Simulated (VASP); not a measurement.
# Ni (I4_1/amd) in VASP: single point with PBE

Aim: the single point of Ni with PBE.

All numbers are computed with VASP 6.6.1; they aren't measurements. Logs are shortened: lines on timing, memory, paths and dates and some standing lists are left out, and cuts for length are marked.

## Step 1: The cell of the first run

The structure is tetragonal, space group I4_1/amd (No. 141). Conventional cell: a = 4.382 Å, b = 4.382 Å, c = 2.379 Å, α = 90.00°, β = 90.00°, γ = 90.00°. Within 3.0 Å of Ni (site symmetry -4m2) lie 10 Ni at 2.27 to 2.83 Å.

## Step 2: Single point, PBE, collinear spin, ferromagnetic start (11.42 Å³/atom)

POSCAR

```
Ni
1.0
   -2.1912366496      2.1912366496      1.1896552669
    2.1912366496     -2.1912366496      1.1896552669
    2.1912366496      2.1912366496     -1.1896552669
Ni
2
Direct
   -0.3750000000     -0.1250000000     -0.2500000000
    0.3750000000      0.1250000000      0.2500000000
```

INCAR.step1

```
SYSTEM = Ni
PREC     = Accurate       ! precision mode
ENCUT    = 520            ! plane-wave cutoff, eV
EDIFF    = 1E-6           ! SCF threshold, eV
ISMEAR   = -1             ! smearing method
SIGMA    = 0.1            ! smearing width, eV
LREAL    = .False.        ! projectors in reciprocal space
LASPH    = .True.         ! aspherical terms in the spheres
NELM     = 150            ! most SCF steps
ALGO     = Normal         ! electronic algorithm
ISIF     = 2              ! what is computed and relaxed
LWAVE    = .False.        ! write WAVECAR
LCHARG   = .True.         ! write CHGCAR
ISPIN    = 2              ! spin polarisation
MAGMOM   = 1 1            ! initial moments
LMAXMIX  = 4              ! l up to which the mixer works
GGA      = PE             ! functional
NBANDS   = 21             ! bands
KPAR     = 4
```

KPOINTS.step1

```
Automatic mesh
0
Gamma
  20 20 20
  0 0 0
```

INCAR.step2

```
SYSTEM = Ni
PREC     = Accurate       ! precision mode
ENCUT    = 520            ! plane-wave cutoff, eV
EDIFF    = 1E-6           ! SCF threshold, eV
ISMEAR   = -5             ! smearing method
SIGMA    = 0.1            ! smearing width, eV
LREAL    = .False.        ! projectors in reciprocal space
LASPH    = .True.         ! aspherical terms in the spheres
NELM     = 150            ! most SCF steps
ALGO     = Normal         ! electronic algorithm
ISIF     = 2              ! what is computed and relaxed
LWAVE    = .False.        ! write WAVECAR
LCHARG   = .False.        ! write CHGCAR
ISPIN    = 2              ! spin polarisation
MAGMOM   = 1 1            ! initial moments
LORBIT   = 11             ! projections on sites
LMAXMIX  = 4              ! l up to which the mixer works
GGA      = PE             ! functional
NBANDS   = 21             ! bands
NEDOS    = 2001           ! points of the DOS
ICHARG   = 11             ! starting density
KPAR     = 4
```

KPOINTS.step2

```
Automatic mesh
0
Gamma
  30 30 30
  0 0 0
```

Potentials or basis: VASP PAW PBE potentials, release 64 (Ni).

The run is started by

```console
cat potpaw_PBE.64/Ni/POTCAR > POTCAR
cp INCAR.step1 INCAR
cp KPOINTS.step1 KPOINTS
mpirun -np 4 vasp_std > vasp.out
cp INCAR.step2 INCAR
cp KPOINTS.step2 KPOINTS
mpirun -np 4 vasp_std > vasp.out
```

OUTCAR:

```text
SYSTEM = Ni
   PREC = Accurate
   ENCUT = 520
   EDIFF = 1E-6
   ISMEAR = -5
   LREAL = .False.
   LASPH = .True.
   NELM = 150
   ISIF = 2
   ISPIN = 2
   LORBIT = 11
   GGA = PE
   ICHARG = 11

 ion  position               nearest neighbor table
   1  0.625  0.875  0.750-   2 2.27   2 2.27   2 2.27   2 2.27   2 2.83   2 2.83   2 2.83   2 2.83

   2  0.375  0.125  0.250-   1 2.27   1 2.27   1 2.27   1 2.27   1 2.83   1 2.83   1 2.83   1 2.83

  LATTYP: Found a body centered tetragonal cell.
 ALAT       =     4.3824732992
 C/A-ratio  =     0.5429150097

  Lattice vectors:

 A1 = (  -2.1912366496,   2.1912366496,   1.1896552669)
 A2 = (   2.1912366496,  -2.1912366496,   1.1896552669)
 A3 = (   2.1912366496,   2.1912366496,  -1.1896552669)

Analysis of symmetry for initial positions (statically):
=====================================================================
 Subroutine PRICEL returns:
 Original cell was already a primitive cell.

 Routine SETGRP: Setting up the symmetry group for a
 body centered tetragonal supercell.

 Subroutine GETGRP returns: Found 16 space group operations
 (whereof  4 operations were pure point group operations)
 out of a pool of 16 trial point group operations.

The static configuration has the point symmetry C_2h.
 The point group associated with its full space group is D_4h.

Analysis of symmetry for dynamics (positions and initial velocities):
=====================================================================
 Subroutine PRICEL returns:
 Original cell was already a primitive cell.

 Routine SETGRP: Setting up the symmetry group for a
 body centered tetragonal supercell.

 Subroutine GETGRP returns: Found 16 space group operations
 (whereof  4 operations were pure point group operations)
 out of a pool of 16 trial point group operations.

The dynamic configuration has the point symmetry C_2h.
 The point group associated with its full space group is D_4h.

Analysis of structural, dynamic, and magnetic symmetry:
=====================================================================
 Subroutine PRICEL returns:
 Original cell was already a primitive cell.

 Routine SETGRP: Setting up the symmetry group for a
 body centered tetragonal supercell.

 Subroutine GETGRP returns: Found 16 space group operations
 (whereof  4 operations were pure point group operations)
 out of a pool of 16 trial point group operations.

The overall configuration has the point symmetry C_2h.
 The point group associated with its full space group is D_4h.
[... 117 lines left out ...]
   EFERMI_NEDOS =   21; number of points for ismear=-14 and -15
   IALGO  =     38    algorithm
   IMIX   =      4    mixing-type and parameters
     AMIX     =   0.40;   BMIX     =  1.00
     AMIX_MAG =   1.60;   BMIX_MAG =  1.00
  volume/ion in A,a.u.               =      11.42        77.09
  Fermi-wavevector in a.u.,A,eV,Ry     =   1.566023  2.959355 33.367329  2.452430
  Thomas-Fermi vector in A             =   2.668413
   LORBIT       =     11    0 simple, 1 ext, 2 COOP (PROOUT), +10 PAW based schemes
   GGA     = PE    functional components
   LHFCALC =     F    Hartree Fock is set to
   AEXX    =    0.0000 exact exchange contribution
   IVDW    =     0    specifies the selected vdW correction
   LEPSILON=     F    determine dielectric tensor
   LRPA    =     F    only Hartree local field effects (RPA)
 spin polarized calculation
 Fermi weights with tetrahedron method with Bloechl corrections
  energy-cutoff  :      520.00
  volume of cell :       22.85
 maximum number of plane-waves:       635
 NGX is ok and might be reduce to    28

 number of electron      19.9999994 magnetization       1.1296202

 Free energy of the ion-electron system (eV)
  ---------------------------------------------------
  ext. energy  EPLUGINS =         0.00000000
  ---------------------------------------------------
  free energy    TOTEN  =       -10.00004881 eV

  energy without entropy =      -10.00004881  energy(sigma->0) =      -10.00004881

 E-fermi :   8.6973     XC(G=0): -12.9074

 val. band max:        8.7451973161   @ k =  -0.4333  -0.4333   0.1333
 cond. band min:       8.6451441611   @ k =   0.4000   0.4000   0.1000
 fundamental gap:     -0.1000531550
 Fermi energy:         8.6972737296

 spin component 1

 k-point     1 :       0.0000    0.0000    0.0000
  band No.  band energies     occupation
      1       0.0854      1.00000
      2       4.2514      1.00000
      3       5.0466      1.00000
      4       5.3917      1.00000
      5       5.7815      1.00000
      6       7.5726      1.00000
[... 565 lines left out ...]
     20      30.3113      0.00000
     21      34.5840      0.00000

 [... further k-points ...]

 Fermi energy:         8.6972737296

 spin component 2

 k-point     1 :       0.0000    0.0000    0.0000
  band No.  band energies     occupation
      1       0.0909      1.00000
      2       4.6266      1.00000
      3       5.6527      1.00000
      4       5.9390      1.00000
      5       6.3915      1.00000
      6       8.1508      1.00000
[... 565 lines left out ...]
     20      30.4566      0.00000
     21      34.6326      0.00000

 [... further k-points ...]
[... 5 lines left out ...]
  --------------------------------------------------------------------------------------
  -------------------------------------------------------------------------------------
  Total        1.4702842      1.4702842      1.5361244      0.0000000     -0.0000000      0.0000000
  in kB      103.0984608    103.0984608    107.7152732      0.0000000     -0.0000000      0.0000000
  external PRESSURE =     104.6373983 kB  Pullay stress =       0.0000000 kB

 VOLUME and BASIS-vectors are now :
 -----------------------------------------------------------------------------
  energy-cutoff  :      520.00
  volume of cell :       22.85
      direct lattice vectors                 reciprocal lattice vectors
    -2.191236650  2.191236650  1.189655267     0.000000000  0.228181653  0.420289822
     2.191236650 -2.191236650  1.189655267     0.228181653  0.000000000  0.420289822
     2.191236650  2.191236650 -1.189655267     0.228181653  0.228181653  0.000000000

 POSITION                                       TOTAL-FORCE (eV/Angst)
 -----------------------------------------------------------------------------------
      2.19124      1.09562      0.89224        -0.000000     -0.000000      0.000000
      0.00000      1.09562      0.29741         0.000000      0.000000     -0.000000
 -----------------------------------------------------------------------------------
    total drift:                               -0.000000      0.000000      0.000000

  FREE ENERGIE OF THE ION-ELECTRON SYSTEM (eV)
  ---------------------------------------------------
  free  energy   TOTEN  =       -10.0000488109 eV

  energy  without entropy=      -10.0000488109  energy(sigma->0) =      -10.00004881

 total charge

# of ion       s       p       d       tot
------------------------------------------
    1        0.517   0.459   8.367   9.343
    2        0.517   0.459   8.367   9.343
--------------------------------------------------
tot          1.033   0.919  16.733  18.685

 magnetization (x)

# of ion       s       p       d       tot
------------------------------------------
    1       -0.005  -0.011   0.611   0.594
    2       -0.005  -0.011   0.611   0.594
--------------------------------------------------
tot         -0.011  -0.022   1.221   1.189
```

OUTCAR.step1:

```text
SYSTEM = Ni
   PREC = Accurate
   ENCUT = 520
   EDIFF = 1E-6
   ISMEAR = -1
   LREAL = .False.
[... 1400 lines left out ...]
      2.19124      1.09562      0.89224        -0.000000     -0.000000      0.000000
      0.00000      1.09562      0.29741         0.000000      0.000000     -0.000000
 -----------------------------------------------------------------------------------
    total drift:                                0.000000      0.000000     -0.000000

  FREE ENERGIE OF THE ION-ELECTRON SYSTEM (eV)
  ---------------------------------------------------
  free  energy   TOTEN  =       -10.0571955300 eV

  energy  without entropy=       -9.9441226942  energy(sigma->0) =      -10.00065911
```

OSZICAR.step1:

```text
N       E                     dE             d eps       ncg     rms          rms(c)
DAV:   1     0.970956801663E+02    0.97096E+02   -0.91108E+03 57254   0.137E+03
DAV:   2    -0.602714314969E+01   -0.10312E+03   -0.95107E+02 54649   0.233E+02
DAV:   3    -0.116625127629E+02   -0.56354E+01   -0.54259E+01 61356   0.623E+01
DAV:   4    -0.117311099325E+02   -0.68597E-01   -0.68546E-01 61160   0.653E+00
DAV:   5    -0.117329271984E+02   -0.18173E-02   -0.18172E-02 61785   0.106E+00    0.129E+01
DAV:   6    -0.106719707924E+02    0.10610E+01   -0.70482E+00 62679   0.526E+01    0.821E+00
DAV:   7    -0.100877461871E+02    0.58422E+00   -0.15573E+00 61511   0.222E+01    0.271E+00
DAV:   8    -0.100620280315E+02    0.25718E-01   -0.12650E-02 76215   0.122E+00    0.133E+00
DAV:   9    -0.100580236031E+02    0.40044E-02   -0.76436E-04 83359   0.307E-01    0.347E-01
DAV:  10    -0.100571777181E+02    0.84588E-03   -0.20659E-04 86751   0.202E-01    0.505E-02
DAV:  11    -0.100571924480E+02   -0.14730E-04   -0.28121E-05 59150   0.543E-02    0.251E-02
DAV:  12    -0.100571957771E+02   -0.33291E-05   -0.29367E-06 60510   0.217E-02    0.776E-03
DAV:  13    -0.100571955300E+02    0.24712E-06   -0.53173E-07 31426   0.971E-03
   1 F= -.10057196E+02 E0= -.10000659E+02  d E =-.113073E+00  mag=     1.1296
```

It took 12 min on 4 MPI ranks of Oxide Virtual Turin-like, shared host; peak memory 1.7 GiB.

Results:

- Net moment: 1.13 μB per cell
- Site moments: Ni +0.59 μB
- Valence electrons inside the program's atomic spheres: Ni 9.34

Levels at points of the mesh, in eV from the Fermi level:
Spin up:
```
           k point  band 9  band 10  band 11  band 12  band 13  band 14
(0.00, 0.00, 0.00)   -1.09    -0.27     0.17     6.33     6.33    12.59
(0.50, 0.00, 0.00)   -0.57    -0.49     1.30     4.47     7.93     8.45
(0.50, 0.50, 0.00)   -0.73    -0.73    -0.50    -0.50    12.43    12.43
(0.50, 0.50, 0.50)   -0.96    -0.96    -0.89    -0.89     4.42     4.42
```
Spin down:
```csv
k point,band 7,band 8,band 9,band 10,band 11,band 12,band 13,band 14
"(0.00, 0.00, 0.00)",-0.55,-0.50,-0.50,0.33,0.94,6.36,6.36,12.74
"(0.50, 0.00, 0.00)",-1.03,-0.40,0.10,0.20,1.70,4.82,8.00,8.54
"(0.50, 0.50, 0.00)",-0.83,-0.83,-0.12,-0.12,0.09,0.09,12.58,12.58
"(0.50, 0.50, 0.50)",-0.83,-0.83,-0.39,-0.39,-0.36,-0.36,4.87,4.87
```
